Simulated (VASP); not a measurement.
Be, 2 atoms in the cell. Symmetry: P6_3/mmc, No. 194, hexagonal system. Conventional cell: a = 2.066 Å, b = 2.066 Å, c = 3.288 Å, α = 90.00°, β = 90.00°, γ = 120.00°. Within 2.7 Å of Be (site symmetry -6m2) lie 12 Be at 2.03 to 2.07 Å. 

| Quantity | Value |
| --- | --- |
| Program | VASP 6.6.1 |
| Task | single point |
| Functional | PBEsol |
| Potentials or basis | VASP PAW PBE potentials, release 64 (Be) |
| Cutoff | 520 eV |
| k mesh | 24 × 24 × 12 |
| Occupations | fermi-dirac, width 0.1 eV |
| Spin | no spin polarisation |
| Dipole correction | no |
| Further INCAR settings | ALGO = Fast; EDIFF = 1e-07; NBANDS = 9 |

Potentials or basis: VASP PAW PBE potentials, release 64 (Be).

Launch:

```console
$ cat potpaw_PBE.64/Be/POTCAR > POTCAR
$ mpirun -np 1 vasp_std > vasp.out
```

Hardware: 1 thread of Intel(R) Xeon(R) Platinum 8259CL CPU @ 2.50GHz (Skylake/Cascade Lake), with other jobs on the host.

Q: Estimate the wall time of this run.

A: Wall time 20 s on 1 thread of Intel(R) Xeon(R) Platinum 8259CL CPU @ 2.50GHz (Skylake/Cascade Lake), with other jobs on the host, peak memory 0.14 GiB. Counts: scf iterations 12, k points 427.
